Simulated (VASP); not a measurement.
# Rh (Fmmm) in VASP: relaxation of cell and atoms with PBEsol

Aim: the relaxation of cell and atoms of Rh with PBEsol.

Program: VASP 6.6.1. These are calculated values, not measurements. Logs are shortened: lines on timing, memory, paths and dates and some standing lists are left out, and cuts for length are marked.

## (1) The cell of the first run

It takes space group Fmmm (No. 69, orthorhombic). The conventional cell has a = 2.658 Å, b = 4.498 Å, c = 9.528 Å, α = 90.00°, β = 90.00°, γ = 90.00°. Rh (site symmetry mm2) has 11 Rh at 2.45 to 3.23 Å within 3.3 Å.

## (2) Relaxation of cell and atoms, PBEsol

Input file INCAR:

```
SYSTEM = Rh
  PREC = Accurate
  ENCUT = 500
  EDIFF = 1E-7
  ISMEAR = 0
  SIGMA = 0.1
  LREAL = .FALSE.
  LASPH = .TRUE.
  NELM = 120
  ALGO = Normal
  ISIF = 3
  LWAVE = .FALSE.
  LCHARG = .FALSE.
  GGA = PS
  IBRION = 2
  NSW = 100
  EDIFFG = -0.01
  GGA_COMPAT = .FALSE.
  NELMIN = 4
  KPAR = 4
```

Input file KPOINTS:

```
Automatic mesh
0
G
  24 24 24
  0 0 0
```

Input file POSCAR:

```
Rh
1.0
    0.0000000000      2.2489703955      4.7638701722
    1.3287629553      0.0000000000      4.7638701722
    1.3287629553      2.2489703955      0.0000000000
Rh
2
Direct
    0.8716650950      0.8716650950      0.1283349050
    0.1283349050      0.1283349050      0.8716650950
```

Potentials or basis: VASP PAW PBE potentials, release 64 (Rh_pv).

Run with:

```
cat potpaw_PBE.64/Rh_pv/POTCAR > POTCAR
mpirun -np 4 vasp_std > vasp.out
```

OUTCAR:

```text
SYSTEM = Rh
   PREC = Accurate
   ENCUT = 500
   EDIFF = 1E-7
   ISMEAR = 0
   LREAL = .FALSE.
   LASPH = .TRUE.
   NELM = 120
   ISIF = 3
   GGA = PS
   IBRION = 2
   NSW = 100
   EDIFFG = -0.01
   NELMIN = 4

 ion  position               nearest neighbor table
   1  0.872  0.872  0.128-   2 2.45   2 2.67   2 2.67   2 3.23   2 3.23
   2  0.128  0.128  0.872-   1 2.45   1 2.67   1 2.67   1 3.23   1 3.23

  LATTYP: Found a face centered orthorhombic cell.
 ALAT       =     2.6575259106
 B/A-ratio  =     1.6925294211
 C/A-ratio  =     3.5851918908

  Lattice vectors:

 A1 = (   0.0000000000,   2.2489703955,   4.7638701722)
 A2 = (   1.3287629553,   0.0000000000,   4.7638701722)
 A3 = (   1.3287629553,   2.2489703955,   0.0000000000)

Analysis of symmetry for initial positions (statically):
=====================================================================
 Subroutine PRICEL returns:
 Original cell was already a primitive cell.

 Routine SETGRP: Setting up the symmetry group for a
 face centered orthorhombic supercell.

 Subroutine GETGRP returns: Found  8 space group operations
 (whereof  8 operations were pure point group operations)
 out of a pool of  8 trial point group operations.

The static configuration has the point symmetry D_2h.

Analysis of symmetry for dynamics (positions and initial velocities):
=====================================================================
 Subroutine PRICEL returns:
 Original cell was already a primitive cell.

 Routine SETGRP: Setting up the symmetry group for a
 face centered orthorhombic supercell.

 Subroutine GETGRP returns: Found  8 space group operations
 (whereof  8 operations were pure point group operations)
 out of a pool of  8 trial point group operations.

The dynamic configuration has the point symmetry D_2h.

 Subroutine INISYM returns: Found  8 space group operations
 (whereof  8 operations are pure point group operations),
 and found     1 'primitive' translations

----------------------------------------------------------------------------------------

                                     Primitive cell

  volume of cell :      28.4722

  direct lattice vectors                    reciprocal lattice vectors
     0.000000000  2.248970396  4.763870172    -0.376289840  0.222323958  0.104956681
     1.328762955  0.000000000  4.763870172     0.376289840 -0.222323958  0.104956681
     1.328762955  2.248970396  0.000000000     0.376289840  0.222323958 -0.104956681

  length of vectors
     5.268047727  4.945712285  2.612178943     0.449486252  0.449486252  0.449486252

  position of ions in fractional coordinates (direct lattice)
     0.871665095  0.871665095  0.128334905
     0.128334905  0.128334905  0.871665095

  ion indices of the primitive-cell ions
   primitive index   ion index
                 1           1
                 2           2

----------------------------------------------------------------------------------------

 KPOINTS: Automatic mesh

Automatic generation of k-mesh.
 Grid dimensions read from file:
 generate k-points for:   24   24   24

 Generating k-lattice:

  Cartesian coordinates                     Fractional coordinates (reciprocal lattice)
    -0.015678743  0.009263498  0.004373195     0.041666667  0.000000000  0.000000000
     0.015678743 -0.009263498  0.004373195     0.000000000  0.041666667  0.000000000
     0.015678743  0.009263498 -0.004373195     0.000000000  0.000000000  0.041666667

  Length of vectors
     0.018728594  0.018728594  0.018728594

  Shift w.r.t. Gamma in fractional coordinates (k-lattice)
     0.000000000  0.000000000  0.000000000

 Subroutine IBZKPT returns following result:
 ===========================================

 Found   1963 irreducible k-points:

 Following reciprocal coordinates:
            Coordinates               Weight
  0.000000  0.000000  0.000000      1.000000
  0.041667  0.000000 -0.000000      8.000000
  0.083333  0.000000  0.000000      8.000000
  0.125000  0.000000  0.000000      8.000000
  0.166667 -0.000000 -0.000000      8.000000
  0.208333  0.000000  0.000000      8.000000
[... 16 lines left out ...]
  0.416667  0.041667 -0.000000      8.000000
  0.458333  0.041667  0.000000      8.000000
 [... further k-points ...]
   k-points           NKPTS =   1963   k-points in BZ     NKDIM =   1963   number of bands    NBANDS=     19
   number of dos      NEDOS =    301   number of ions     NIONS =      2
   total plane-waves  NPLWV =  28800
   dimension x,y,z NGX =    40 NGY =   36 NGZ =   20
   dimension x,y,z NGXF=    80 NGYF=   72 NGZF=   40
   ions per type =               2
   NGX,Y,Z   is equivalent  to a cutoff of  12.62, 12.10, 12.73 a.u.
   NGXF,Y,Z  is equivalent  to a cutoff of  25.25, 24.20, 25.46 a.u.
 SYSTEM =  Rh
   PREC   = accura    normal or accurate (medium, high low for compatibility)
   ISTART =      0    job   : 0-new  1-cont  2-samecut
   ICHARG =      2    charge: 1-file 2-atom 10-const
   ISPIN  =      1    spin polarized calculation?
   LNONCOLLINEAR =      F non collinear calculations
   LSORBIT =      F    spin-orbit coupling
   LASPH  =      T    aspherical Exc in radial PAW
   ENCUT  =  500.0 eV  36.75 Ry    6.06 a.u.   9.60  9.02  4.76*2*pi/ulx,y,z
   NELM   =    120;   NELMIN=  4; NELMDL= -5     # of ELM steps
   EDIFF  = 0.1E-06   stopping-criterion for ELM
   LREAL  =      F    real-space projection
   EDIFFG = -.1E-01   stopping-criterion for IOM
   NSW    =    100    number of steps for IOM
   IBRION =      2    ionic relax: 0-MD 1-quasi-New 2-CG
   NFREE  =      1    steps in history (QN), initial steepest desc. (CG)
   ISIF   =      3    stress and relaxation
   ISYM   =      2    0-nonsym 1-usesym 2-fastsym
   POTIM  = 0.5000    time-step for ionic-motion
   TEBEG  =    0.0;   TEEND  =   0.0 temperature during run
   PSTRESS=    0.0 pullay stress
   NELECT =      30.0000    total number of electrons
   NUPDOWN=      -1.0000    fix difference up-down
   EMIN   =  10.00;   EMAX   =-10.00  energy-range for DOS
   EFERMI =   0.00;   METHOD = LEGACY
   ISMEAR =     0;   SIGMA  =   0.10  broadening in eV -4-tet -1-fermi 0-gaus
   EFERMI_NEDOS =   21; number of points for ismear=-14 and -15
   IALGO  =     38    algorithm
   IMIX   =      4    mixing-type and parameters
     AMIX     =   0.40;   BMIX     =  1.00
     AMIX_MAG =   1.60;   BMIX_MAG =  1.00
  volume/ion in A,a.u.               =      14.24        96.07
  Fermi-wavevector in a.u.,A,eV,Ry     =   1.665872  3.148041 37.757912  2.775128
  Thomas-Fermi vector in A             =   2.752166
   LORBIT       =      0    0 simple, 1 ext, 2 COOP (PROOUT), +10 PAW based schemes
   GGA     = PS    functional components
   LHFCALC =     F    Hartree Fock is set to
   AEXX    =    0.0000 exact exchange contribution
   IVDW    =     0    specifies the selected vdW correction
   LEPSILON=     F    determine dielectric tensor
   LRPA    =     F    only Hartree local field effects (RPA)
 conjugate gradient relaxation of ions
 non-spin polarized calculation
 Gauss-broadening in eV      SIGMA  =   0.10
  energy-cutoff  :      500.00
  volume of cell :       28.47
 maximum number of plane-waves:       739
   NGX = 19   NGY = 17   NGZ =  9

--------------------------------------- Ionic step        1  -------------------------------------------

 number of electron      29.9999997 magnetization

 Free energy of the ion-electron system (eV)
  ---------------------------------------------------
  ext. energy  EPLUGINS =         0.00000000
  ---------------------------------------------------
  free energy    TOTEN  =       -15.61614808 eV

  energy without entropy =      -15.60184368  energy(sigma->0) =      -15.60899588

------------------------ aborting loop because EDIFF is reached ----------------------------------------

  FORCE on cell =-STRESS in cart. coord.  units (eV):
  Direction    XX          YY          ZZ          XY          YZ          ZX
  --------------------------------------------------------------------------------------
  -------------------------------------------------------------------------------------
  Total       -0.2892278      0.1493924     -0.0357178      0.0000000      0.0000000      0.0000000
  in kB      -16.2753153      8.4065524     -2.0098990      0.0000000      0.0000000      0.0000000
  external PRESSURE =      -3.2928873 kB  Pullay stress =       0.0000000 kB
[... 129 lines left out ...]
  energy  without entropy=      -15.6024062971  energy(sigma->0) =      -15.60964653

--------------------------------------- Ionic step        5  -------------------------------------------

 number of electron      29.9999997 magnetization

 Free energy of the ion-electron system (eV)
  ---------------------------------------------------
  ext. energy  EPLUGINS =         0.00000000
  ---------------------------------------------------
  free energy    TOTEN  =       -15.61710724 eV

  energy without entropy =      -15.60270512  energy(sigma->0) =      -15.60990618

 E-fermi :  11.0393     XC(G=0): -13.9485

 val. band max:       11.0378969022   @ k =  -0.1250   0.0833   0.0833
 cond. band min:      11.0399454957   @ k =   0.1250   0.4167   0.0417
 fundamental gap:      0.0020485935
 Fermi energy:        11.0392883686

 k-point     1 :       0.0000    0.0000    0.0000
  band No.  band energies     occupation
      1     -35.8096      2.00000
      2     -35.0924      2.00000
      3     -35.0686      2.00000
      4     -35.0353      2.00000
      5     -34.9934      2.00000
      6     -34.9736      2.00000
[... 11 lines left out ...]
     18      11.6945      0.00000
     19      18.3229      0.00000
[... 489 lines left out ...]
      3     -35.5099      2.00000
      4     -35.2083      2.00000
      5     -35.1508      2.00000
      6     -35.0545      2.00000
[... 11 lines left out ...]
     18      15.6867      0.00000
     19      19.8074      0.00000

 [... further k-points ...]

------------------------ aborting loop because EDIFF is reached ----------------------------------------

  FORCE on cell =-STRESS in cart. coord.  units (eV):
  Direction    XX          YY          ZZ          XY          YZ          ZX
  --------------------------------------------------------------------------------------
  -------------------------------------------------------------------------------------
  Total       -0.0064980     -0.0171987      0.0086988      0.0000000      0.0000000      0.0000000
  in kB       -0.3660568     -0.9688688      0.4900351      0.0000000      0.0000000      0.0000000
  external PRESSURE =      -0.2816302 kB  Pullay stress =       0.0000000 kB
[... 17 lines left out ...]
  FREE ENERGIE OF THE ION-ELECTRON SYSTEM (eV)
  ---------------------------------------------------
  free  energy   TOTEN  =       -15.6171072360 eV

  energy  without entropy=      -15.6027051240  energy(sigma->0) =      -15.60990618

 reached required accuracy - stopping structural energy minimisation
```

Run time: 26 min. Hardware: 4 MPI ranks of Oxide Virtual Turin-like, shared host; peak memory 0.84 GiB.

Results:

- Free energy: -15.6171 eV
- Relaxed volume: 14.22 Å³/atom
- Relaxed cell: a = 5.273 Å, b = 4.945 Å, c = 2.615 Å, α = 82.23°, β = 68.33°, γ = 29.44°
- Space group after relaxing (to 0.1 Å): Fmmm (No. 69)
- Energy gained by relaxing: 0.5 meV/atom
- Ionic steps: 5
- Pressure after relaxing: 0.0 GPa
- Largest force after relaxing: 0.006 eV/Å
- Band gap on the k mesh: zero (bands 15 and 16 overlap by 2.31 eV)

Forces in eV/Å, atoms in the order of the input:
```
Rh   0.000  0.000  0.006
Rh   0.000  0.000 -0.006
```

Stress tensor (GPa, compression positive):
```
-0.04  0.00  0.00
 0.00 -0.10  0.00
 0.00  0.00  0.05
```

The path:
```csv
step,energy change (eV),largest force (eV/Å),pressure (GPa),volume (Å³)
1,0.0000,0.0135,-0.33,28.47
2,-0.0006,0.0009,0.85,28.35
3,-0.0009,0.0056,0.43,28.39
4,-0.0007,0.0059,-0.69,28.52
5,-0.0010,0.0057,-0.03,28.44
```

Final structure:
```
CELL_PARAMETERS angstrom
0.00000 2.25651 4.76529
1.32247 0.00000 4.76529
1.32247 2.25651 0.00000
ATOMIC_POSITIONS crystal
Rh 0.87172 0.87172 0.12828
Rh 0.12828 0.12828 0.87172
```

Levels at points of the mesh, in eV from the Fermi level:
| k point | band 12 | band 13 | band 14 | band 15 | band 16 | band 17 | band 18 | band 19 |
| --- | --- | --- | --- | --- | --- | --- | --- | --- |
| (0.00, 0.00, 0.00) | -2.55 | -2.16 | -0.98 | -0.59 | -0.21 | -0.05 | 0.66 | 7.28 |
| (0.50, 0.00, 0.00) | -1.58 | -0.36 | -0.11 | 1.18 | 1.29 | 3.15 | 4.75 | 7.68 |
| (0.50, 0.50, 0.00) | -2.41 | -2.27 | -2.09 | -1.66 | -0.57 | 0.17 | 1.13 | 12.32 |
| (0.50, 0.00, 0.50) | -1.04 | -0.98 | 0.63 | 1.27 | 1.33 | 1.82 | 7.21 | 7.25 |
| (0.00, 0.50, 0.50) | -2.16 | -0.80 | 0.66 | 1.16 | 1.44 | 4.49 | 4.82 | 7.86 |

Caveat: the PAW data sets were made with another functional, which shifts forces and pressure a little.
